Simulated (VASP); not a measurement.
Wanted: the native input for a VASP 6.6.1 run.

| Item | Value |
| --- | --- |
| Task | single point |
| Functional | BLYP |
| Potentials or basis | VASP PAW PBE potentials, release 64 (Fe, C, S) |
| Cutoff | 600 eV |
| k mesh | 6 × 6 × 2, shifted |
| Occupations | fermi-dirac, width 0.1 eV |
| Spin | no spin polarisation |
| Dipole correction | no |
| Further INCAR settings | ALGO = Normal; EDIFF = 1e-06; NBANDS = 29 |

The structure of FeC2S4 lies in POSCAR:

```
FeC2S4
1.0
    3.6167000000     -0.0159040000      0.0083560000
   -1.8221230000      3.0317860000      0.0009190000
    0.0275690000      0.0194170000     11.3648070000
Fe C S
1 2 4
Direct
    0.0161870000      0.0532600000      0.4980410000
    0.2923190000      0.6627490000      0.2149600000
    0.6723040000      0.3219950000      0.8059430000
    0.3057380000      0.6901830000      0.8600170000
    0.6293030000      0.3149730000      0.1152440000
    0.3951270000      0.7202060000      0.4019760000
    0.7043730000      0.3951760000      0.6125360000
```

These files were run (other wordings do the same):

INCAR

```
PREC     = Accurate       # precision mode
ENCUT    = 600            # plane-wave cutoff, eV
EDIFF    = 1E-6           # SCF threshold, eV
ISMEAR   = -1             # smearing method
SIGMA    = 0.1            # smearing width, eV
LREAL    = False          # projectors in reciprocal space
LASPH    = True           # aspherical terms in the spheres
NELM     = 120            # most SCF steps
ALGO     = Normal         # electronic algorithm
ISIF     = 2              # what is computed and relaxed
LWAVE    = False          # write WAVECAR
LCHARG   = False          # write CHGCAR
GGA      = B5             # functional
ALDAX    = 1.0          
AGGAX    = 1.0          
AGGAC    = 1.0          
ALDAC    = 0.0          
NBANDS   = 29             # bands
GGA_COMPAT= False
```

KPOINTS

```
Automatic mesh
0
Gamma
  6 6 2
  0 0 0.5
```

Potentials or basis: VASP PAW PBE potentials, release 64 (Fe, C, S).

Command:

```console
$ cat potpaw_PBE.64/Fe/POTCAR potpaw_PBE.64/C/POTCAR potpaw_PBE.64/S/POTCAR > POTCAR
$ mpirun -np 1 vasp_std > vasp.out
```

It gave:

```json
{"Pressure": "-9.2 GPa", "Largest force": "2.316 eV/Å", "Band gap on the k mesh": "zero (bands 20 and 21 overlap by 0.59 eV)"}
```

Caveat: the cell stands under tension; the PAW data sets were made with another functional, which shifts forces and pressure a little; the run has no spin polarisation.

Run time: 6.7 min on 1 thread of Intel Xeon 8481C, on a shared host, peak memory 0.36 GiB.
